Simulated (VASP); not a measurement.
# SiC (F-43m) in VASP: a series of runs

SiC is run at these levels: PBE; tasks: single point.

Program: VASP 6.6.1. These are calculated values, not measurements. Logs are shortened: lines on timing, memory, paths and dates and some standing lists are left out, and cuts for length are marked.

## (1) The cell of the first run

Symmetry: F-43m, No. 216, cubic system. The conventional cell has a = 4.466 Å, b = 4.466 Å, c = 4.466 Å, α = 90.00°, β = 90.00°, γ = 90.00°. Within 2.6 Å of Si (site symmetry -43m) lie 4 C at 1.93 Å. Within 2.6 Å of C (site symmetry -43m) lie 4 Si at 1.93 Å.

## (2) Single point, PBE (11.13 Å³/atom)

File INCAR:

```
SYSTEM = SiC
PREC     = Accurate       ! precision mode
ENCUT    = 600            ! plane-wave cutoff, eV
EDIFF    = 1E-6           ! SCF threshold, eV
ISMEAR   = 0              ! smearing method
SIGMA    = 0.02           ! smearing width, eV
LREAL    = .FALSE.        ! projectors in reciprocal space
LASPH    = .TRUE.         ! aspherical terms in the spheres
NELM     = 120            ! most SCF steps
ALGO     = Normal         ! electronic algorithm
ISIF     = 2              ! what is computed and relaxed
LWAVE    = .FALSE.        ! write WAVECAR
LCHARG   = .FALSE.        ! write CHGCAR
GGA      = PE             ! functional
NBANDS   = 11             ! bands
GGA_COMPAT= .FALSE.
```

File KPOINTS:

```
regular mesh
0
G
  10 10 10
  0 0 0
```

File POSCAR:

```
SiC
1.0
    0.0000000000      2.2327931187      2.2327931187
    2.2327931187      0.0000000000      2.2327931187
    2.2327931187      2.2327931187      0.0000000000
Si C
1 1
Direct
    0.0000000000      0.0000000000      0.0000000000
    0.2500000000      0.2500000000      0.2500000000
```

Potentials or basis: VASP PAW PBE potentials, release 64 (Si, C).

Command:

```sh
$ cat potpaw_PBE.64/Si/POTCAR potpaw_PBE.64/C/POTCAR > POTCAR
$ mpirun -np 1 vasp_std > vasp.out
```

OUTCAR:

```text
SYSTEM = SiC
   PREC = Accurate
   ENCUT = 600
   EDIFF = 1E-6
   ISMEAR = 0
   LREAL = .FALSE.
   LASPH = .TRUE.
   NELM = 120
   ISIF = 2
   GGA = PE

 ion  position               nearest neighbor table
   1  0.000  0.000  0.000-   2 1.93   2 1.93   2 1.93   2 1.93
   2  0.250  0.250  0.250-   1 1.93   1 1.93   1 1.93   1 1.93

  LATTYP: Found a face centered cubic cell.
 ALAT       =     4.4655862374

  Lattice vectors:

 A1 = (   0.0000000000,   2.2327931187,   2.2327931187)
 A2 = (   2.2327931187,   0.0000000000,   2.2327931187)
 A3 = (   2.2327931187,   2.2327931187,   0.0000000000)

Analysis of symmetry for initial positions (statically):
=====================================================================
 Subroutine PRICEL returns:
 Original cell was already a primitive cell.

 Routine SETGRP: Setting up the symmetry group for a
 face centered cubic supercell.

 Subroutine GETGRP returns: Found 24 space group operations
 (whereof 24 operations were pure point group operations)
 out of a pool of 48 trial point group operations.

The static configuration has the point symmetry T_d .

Analysis of symmetry for dynamics (positions and initial velocities):
=====================================================================
 Subroutine PRICEL returns:
 Original cell was already a primitive cell.

 Routine SETGRP: Setting up the symmetry group for a
 face centered cubic supercell.

 Subroutine GETGRP returns: Found 24 space group operations
 (whereof 24 operations were pure point group operations)
 out of a pool of 48 trial point group operations.

The dynamic configuration has the point symmetry T_d .

 Subroutine INISYM returns: Found 24 space group operations
 (whereof 24 operations are pure point group operations),
 and found     1 'primitive' translations

----------------------------------------------------------------------------------------

                                     Primitive cell

  volume of cell :      22.2626

  direct lattice vectors                    reciprocal lattice vectors
     0.000000000  2.232793119  2.232793119    -0.223934764  0.223934764  0.223934764
     2.232793119  0.000000000  2.232793119     0.223934764 -0.223934764  0.223934764
     2.232793119  2.232793119  0.000000000     0.223934764  0.223934764 -0.223934764

  length of vectors
     3.157646310  3.157646310  3.157646310     0.387866389  0.387866389  0.387866389

  position of ions in fractional coordinates (direct lattice)
     0.000000000  0.000000000  0.000000000
     0.250000000  0.250000000  0.250000000

  ion indices of the primitive-cell ions
   primitive index   ion index
                 1           1
[... 79 lines left out ...]
   ISIF   =      2    stress and relaxation
   ISYM   =      2    0-nonsym 1-usesym 2-fastsym
   POTIM  = 0.5000    time-step for ionic-motion
   TEBEG  =    0.0;   TEEND  =   0.0 temperature during run
   PSTRESS=    0.0 pullay stress
   NELECT =       8.0000    total number of electrons
   NUPDOWN=      -1.0000    fix difference up-down
   EMIN   =  10.00;   EMAX   =-10.00  energy-range for DOS
   EFERMI =   0.00;   METHOD = LEGACY
   ISMEAR =     0;   SIGMA  =   0.02  broadening in eV -4-tet -1-fermi 0-gaus
   EFERMI_NEDOS =   21; number of points for ismear=-14 and -15
   IALGO  =     38    algorithm
   IMIX   =      4    mixing-type and parameters
     AMIX     =   0.40;   BMIX     =  1.00
     AMIX_MAG =   1.60;   BMIX_MAG =  1.00
  volume/ion in A,a.u.               =      11.13        75.12
  Fermi-wavevector in a.u.,A,eV,Ry     =   1.163893  2.199439 18.431086  1.354647
  Thomas-Fermi vector in A             =   2.300437
   LORBIT       =      0    0 simple, 1 ext, 2 COOP (PROOUT), +10 PAW based schemes
   GGA     = PE    functional components
   LHFCALC =     F    Hartree Fock is set to
   AEXX    =    0.0000 exact exchange contribution
   IVDW    =     0    specifies the selected vdW correction
   LEPSILON=     F    determine dielectric tensor
   LRPA    =     F    only Hartree local field effects (RPA)
 non-spin polarized calculation
 Gauss-broadening in eV      SIGMA  =   0.02
  energy-cutoff  :      600.00
  volume of cell :       22.26
 maximum number of plane-waves:       757
 NGX is ok and might be reduce to    28

 number of electron       8.0000000 magnetization

 Free energy of the ion-electron system (eV)
  ---------------------------------------------------
  ext. energy  EPLUGINS =         0.00000000
  ---------------------------------------------------
  free energy    TOTEN  =       -15.01649208 eV

  energy without entropy =      -15.01649208  energy(sigma->0) =      -15.01649208

 E-fermi :   7.4282     XC(G=0): -11.0394

 val. band max:        7.3060678294   @ k =   0.0000   0.0000   0.0000
 cond. band min:       8.7271172320   @ k =   0.5000   0.5000   0.0000
 fundamental gap:      1.4210494025
 Fermi energy:         7.4281748576

 k-point     1 :       0.0000    0.0000    0.0000
  band No.  band energies     occupation
      1      -7.5346      2.00000
      2       7.3061      2.00000
      3       7.3061      2.00000
      4       7.3061      2.00000
      5      12.6878      0.00000
      6      14.1240      0.00000
      7      14.1240      0.00000
      8      14.1240      0.00000
      9      21.3953      0.00000
     10      21.3953      0.00000
     11      22.6831      0.00000
[... 309 lines left out ...]
 k-point    24 :       0.4000    0.3000    0.0000
  band No.  band energies     occupation
      1      -4.5841      2.00000
      2       1.8033      2.00000
      3       4.3013      2.00000
      4       4.7965      2.00000
      5      10.1176      0.00000
      6      12.6296      0.00000
      7      18.1649      0.00000
      8      18.5558      0.00000
      9      20.2420      0.00000
     10      24.7247      0.00000
     11      27.4177      0.00000

 [... further k-points ...]
[... 5 lines left out ...]
  --------------------------------------------------------------------------------------
  -------------------------------------------------------------------------------------
  Total       -1.5540293     -1.5540293     -1.5540293     -0.0000000      0.0000000     -0.0000000
  in kB     -111.8392724   -111.8392724   -111.8392724     -0.0000000      0.0000000     -0.0000000
  external PRESSURE =    -111.8392724 kB  Pullay stress =       0.0000000 kB

 VOLUME and BASIS-vectors are now :
 -----------------------------------------------------------------------------
  energy-cutoff  :      600.00
  volume of cell :       22.26
      direct lattice vectors                 reciprocal lattice vectors
     0.000000000  2.232793119  2.232793119    -0.223934764  0.223934764  0.223934764
     2.232793119  0.000000000  2.232793119     0.223934764 -0.223934764  0.223934764
     2.232793119  2.232793119  0.000000000     0.223934764  0.223934764 -0.223934764

 POSITION                                       TOTAL-FORCE (eV/Angst)
 -----------------------------------------------------------------------------------
      0.00000      0.00000      0.00000        -0.000000     -0.000000     -0.000000
      1.11640      1.11640      1.11640         0.000000      0.000000      0.000000
 -----------------------------------------------------------------------------------
    total drift:                               -0.000000     -0.000000      0.000000

  FREE ENERGIE OF THE ION-ELECTRON SYSTEM (eV)
  ---------------------------------------------------
  free  energy   TOTEN  =       -15.0164920777 eV

  energy  without entropy=      -15.0164920777  energy(sigma->0) =      -15.01649208
```

It took 8.6 s on 1 thread of Intel Xeon 8481C, shared host; peak memory 0.15 GiB.

Results:

```
Free energy            : -15.0165 eV
Pressure               : -11.2 GPa
Band gap on the k mesh : 1.42 eV (least direct gap 4.46 eV)
```

Levels at points of the mesh, in eV from the valence-band top:
| k point | band 1 | band 2 | band 3 | band 4 | band 5 | band 6 | band 7 | band 8 | band 9 |
| --- | --- | --- | --- | --- | --- | --- | --- | --- | --- |
| (0.00, 0.00, 0.00) | -14.84 | 0.00 | 0.00 | 0.00 | 5.38 | 6.82 | 6.82 | 6.82 | 14.09 |
| (0.50, 0.00, 0.00) | -11.54 | -8.14 | -1.03 | -1.03 | 4.78 | 6.93 | 6.93 | 9.65 | 15.35 |
| (0.50, 0.50, 0.00) | -10.16 | -7.57 | -3.04 | -3.04 | 1.42 | 4.07 | 13.19 | 13.19 | 13.85 |

Caveat: the cell stands under tension. A k mesh can miss the band edges.

## (3) Single point, PBE (9.87 Å³/atom)

This run uses another cell than the first one, of 9.87 Å³/atom.

File INCAR:

```
ALGO = Normal ; EDIFF = 1E-6
ENCUT = 600 ; GGA = PE
GGA_COMPAT = False ; ISIF = 2
ISMEAR = 0 ; LASPH = True
LCHARG = False ; LREAL = False
LWAVE = False ; NBANDS = 11
NELM = 120 ; PREC = Accurate
SIGMA = 0.02
```

File KPOINTS:

```
k-points
0
Gamma
  10 10 10
```

File POSCAR:

```
SiC
1.0
    0.0000000000      2.1451408560      2.1451408560
    2.1451408560      0.0000000000      2.1451408560
    2.1451408560      2.1451408560      0.0000000000
Si C
1 1
Direct
    0.0000000000      0.0000000000      0.0000000000
    0.2500000000      0.2500000000      0.2500000000
```

Potentials or basis: VASP PAW PBE potentials, release 64 (Si, C).

Command:

```sh
$ cat potpaw_PBE.64/Si/POTCAR potpaw_PBE.64/C/POTCAR > POTCAR
$ mpirun -np 1 vasp_std > vasp.out
```

Wall time 5.1 s (1 thread of Intel Xeon 8481C, shared host); peak memory 0.14 GiB.

The run converged. Its results:

```yaml
Free_energy: -15.0070 eV
Pressure: 14.6 GPa
Band_gap_on_the_k_mesh: 1.31 eV (least direct gap 4.59 eV)
```

Levels at points of the mesh, in eV from the valence-band top:
| k point | band 1 | band 2 | band 3 | band 4 | band 5 | band 6 | band 7 | band 8 |
| --- | --- | --- | --- | --- | --- | --- | --- | --- |
| (0.00, 0.00, 0.00) | -15.78 | 0.00 | 0.00 | 0.00 | 6.79 | 7.64 | 7.64 | 7.64 |
| (0.50, 0.00, 0.00) | -12.03 | -8.80 | -1.06 | -1.06 | 5.87 | 7.42 | 7.42 | 10.32 |
| (0.50, 0.50, 0.00) | -10.53 | -7.95 | -3.28 | -3.28 | 1.31 | 4.49 | 14.59 | 14.59 |

Caveat: the cell stands under pressure.

## (4) Single point, PBE (11.45 Å³/atom)

This run uses another cell than the first one, of 11.45 Å³/atom.

File INCAR:

```
  ALGO = Normal
  EDIFF = 1E-6
  ENCUT = 600
  GGA = PE
  GGA_COMPAT = F
  ISIF = 2
  ISMEAR = 0
  LASPH = T
  LCHARG = T
  LELF = T
  LREAL = F
  LVHAR = T
  LWAVE = F
  NBANDS = 11
  NELM = 120
  PREC = Accurate
  SIGMA = 0.02
```

KPOINTS is that of step 3.

File POSCAR:

```
SiC
1.0
    0.0000000000      2.2536615537      2.2536615537
    2.2536615537      0.0000000000      2.2536615537
    2.2536615537      2.2536615537      0.0000000000
Si C
1 1
Direct
    0.0000000000      0.0000000000      0.0000000000
    0.2500000000      0.2500000000      0.2500000000
```

Potentials or basis: VASP PAW PBE potentials, release 64 (Si, C).

Command:

```sh
$ cat potpaw_PBE.64/Si/POTCAR potpaw_PBE.64/C/POTCAR > POTCAR
$ mpirun -np 1 vasp_std > vasp.out
```

OUTCAR:

```text
EDIFF = 1E-6
   ENCUT = 600
   GGA = PE
   ISIF = 2
   ISMEAR = 0
   LASPH = T
   LREAL = F
   NELM = 120
   PREC = Accurate

 ion  position               nearest neighbor table
   1  0.000  0.000  0.000-   2 1.95   2 1.95   2 1.95   2 1.95
   2  0.250  0.250  0.250-   1 1.95   1 1.95   1 1.95   1 1.95

  LATTYP: Found a face centered cubic cell.
 ALAT       =     4.5073231074

  Lattice vectors:

 A1 = (   0.0000000000,   2.2536615537,   2.2536615537)
 A2 = (   2.2536615537,   0.0000000000,   2.2536615537)
 A3 = (   2.2536615537,   2.2536615537,   0.0000000000)

Analysis of symmetry for initial positions (statically):
=====================================================================
 Subroutine PRICEL returns:
 Original cell was already a primitive cell.

 Routine SETGRP: Setting up the symmetry group for a
 face centered cubic supercell.

 Subroutine GETGRP returns: Found 24 space group operations
 (whereof 24 operations were pure point group operations)
 out of a pool of 48 trial point group operations.

The static configuration has the point symmetry T_d .

Analysis of symmetry for dynamics (positions and initial velocities):
=====================================================================
 Subroutine PRICEL returns:
 Original cell was already a primitive cell.

 Routine SETGRP: Setting up the symmetry group for a
 face centered cubic supercell.

 Subroutine GETGRP returns: Found 24 space group operations
 (whereof 24 operations were pure point group operations)
 out of a pool of 48 trial point group operations.

The dynamic configuration has the point symmetry T_d .

 Subroutine INISYM returns: Found 24 space group operations
 (whereof 24 operations are pure point group operations),
 and found     1 'primitive' translations

----------------------------------------------------------------------------------------

                                     Primitive cell

[... 112 lines left out ...]
  Fermi-wavevector in a.u.,A,eV,Ry     =   1.153115  2.179072 18.091331  1.329675
  Thomas-Fermi vector in A             =   2.289762
   LORBIT       =      0    0 simple, 1 ext, 2 COOP (PROOUT), +10 PAW based schemes
   GGA     = PE    functional components
   LHFCALC =     F    Hartree Fock is set to
   AEXX    =    0.0000 exact exchange contribution
   IVDW    =     0    specifies the selected vdW correction
   LEPSILON=     F    determine dielectric tensor
   LRPA    =     F    only Hartree local field effects (RPA)
 non-spin polarized calculation
 Gauss-broadening in eV      SIGMA  =   0.02
  energy-cutoff  :      600.00
  volume of cell :       22.89
 maximum number of plane-waves:       785
 NGX is ok and might be reduce to    28

 number of electron       8.0000000 magnetization

 Free energy of the ion-electron system (eV)
  ---------------------------------------------------
  ext. energy  EPLUGINS =         0.00000000
  ---------------------------------------------------
  free energy    TOTEN  =       -14.96423367 eV

  energy without entropy =      -14.96423367  energy(sigma->0) =      -14.96423367

 E-fermi :   7.1502     XC(G=0): -10.9199

 val. band max:        7.0113842108   @ k =   0.0000   0.0000   0.0000
 cond. band min:       8.4545761887   @ k =   0.5000   0.5000   0.0000
 fundamental gap:      1.4431919778
 Fermi energy:         7.1501980847

 k-point     1 :       0.0000    0.0000    0.0000
  band No.  band energies     occupation
      1      -7.6208      2.00000
      2       7.0114      2.00000
      3       7.0114      2.00000
      4       7.0114      2.00000
      5      12.0717      0.00000
      6      13.6520      0.00000
      7      13.6520      0.00000
      8      13.6520      0.00000
      9      20.9465      0.00000
     10      20.9465      0.00000
     11      21.9864      0.00000
[... 309 lines left out ...]
 k-point    24 :       0.4000    0.3000    0.0000
  band No.  band energies     occupation
      1      -4.7411      2.00000
      2       1.5357      2.00000
      3       4.0626      2.00000
      4       4.5459      2.00000
      5       9.7991      0.00000
      6      12.2210      0.00000
      7      17.5925      0.00000
      8      18.0076      0.00000
      9      19.6456      0.00000
     10      24.1879      0.00000
     11      26.6815      0.00000

 [... further k-points ...]
[... 5 lines left out ...]
  --------------------------------------------------------------------------------------
  -------------------------------------------------------------------------------------
  Total       -2.2246676     -2.2246676     -2.2246676      0.0000000      0.0000000     -0.0000000
  in kB     -155.6967800   -155.6967800   -155.6967800      0.0000000      0.0000000     -0.0000000
  external PRESSURE =    -155.6967800 kB  Pullay stress =       0.0000000 kB

 VOLUME and BASIS-vectors are now :
 -----------------------------------------------------------------------------
  energy-cutoff  :      600.00
  volume of cell :       22.89
      direct lattice vectors                 reciprocal lattice vectors
     0.000000000  2.253661554  2.253661554    -0.221861175  0.221861175  0.221861175
     2.253661554  0.000000000  2.253661554     0.221861175 -0.221861175  0.221861175
     2.253661554  2.253661554  0.000000000     0.221861175  0.221861175 -0.221861175

 POSITION                                       TOTAL-FORCE (eV/Angst)
 -----------------------------------------------------------------------------------
      0.00000      0.00000      0.00000         0.000000      0.000000      0.000000
      1.12683      1.12683      1.12683        -0.000000     -0.000000     -0.000000
 -----------------------------------------------------------------------------------
    total drift:                                0.000000      0.000000      0.000000

  FREE ENERGIE OF THE ION-ELECTRON SYSTEM (eV)
  ---------------------------------------------------
  free  energy   TOTEN  =       -14.9642336655 eV

  energy  without entropy=      -14.9642336655  energy(sigma->0) =      -14.96423367
```

OSZICAR:

```text
N       E                     dE             d eps       ncg     rms          rms(c)
DAV:   1     0.600669219053E+01    0.60067E+01   -0.40561E+03  1066   0.673E+02
DAV:   2    -0.157721916264E+02   -0.21779E+02   -0.20539E+02  1366   0.113E+02
DAV:   3    -0.165528291080E+02   -0.78064E+00   -0.77887E+00  1268   0.181E+01
DAV:   4    -0.165563518390E+02   -0.35227E-02   -0.35224E-02  1215   0.155E+00
DAV:   5    -0.165563686564E+02   -0.16817E-04   -0.16817E-04  1261   0.992E-02    0.783E+00
DAV:   6    -0.149938994339E+02    0.15625E+01   -0.63425E+00  1151   0.108E+01    0.338E+00
DAV:   7    -0.149709893508E+02    0.22910E-01   -0.27628E-01  1238   0.310E+00    0.161E+00
DAV:   8    -0.149640172031E+02    0.69721E-02   -0.18629E-02  1181   0.911E-01    0.172E-01
DAV:   9    -0.149641004442E+02   -0.83241E-04   -0.19023E-03  1317   0.237E-01    0.108E-01
DAV:  10    -0.149642297795E+02   -0.12934E-03   -0.29706E-04  1165   0.101E-01    0.269E-02
DAV:  11    -0.149642330910E+02   -0.33115E-05   -0.57575E-05  1226   0.375E-02    0.708E-03
DAV:  12    -0.149642336655E+02   -0.57457E-06   -0.25341E-06  1146   0.963E-03
   1 F= -.14964234E+02 E0= -.14964234E+02  d E =-.405643E-25
```

Wall time 18 s (1 thread of Intel Xeon 8481C, shared host); peak memory 0.15 GiB.

What came out:

```
Free energy            : -14.9642 eV
Pressure               : -15.6 GPa
Band gap on the k mesh : 1.44 eV (least direct gap 4.43 eV)
```

Caveat: the cell stands under tension. A k mesh can miss the band edges.

## (5) The runs side by side

```tsv
cell	gap on the mesh (eV)	pressure (GPa)
a = 3.158 Å, angles 60.0°, 2 atoms	1.42	-11.2
a = 3.034 Å, angles 60.0°, 2 atoms	1.31	14.6
a = 3.187 Å, angles 60.0°, 2 atoms	1.44	-15.6
```

Alike in all rows: task single point; level PBE; potentials or basis VASP PAW PBE potentials, release 64 (Si, C); no spin polarisation; k mesh 10 × 10 × 10; cutoff (eV) 600; smearing gaussian 0.02 eV.

Caveats: the cell stands under tension (at least some runs); the cell stands under pressure (at least some runs).

Total energies depend on the potentials used, so only differences within one code and one set of settings carry meaning.
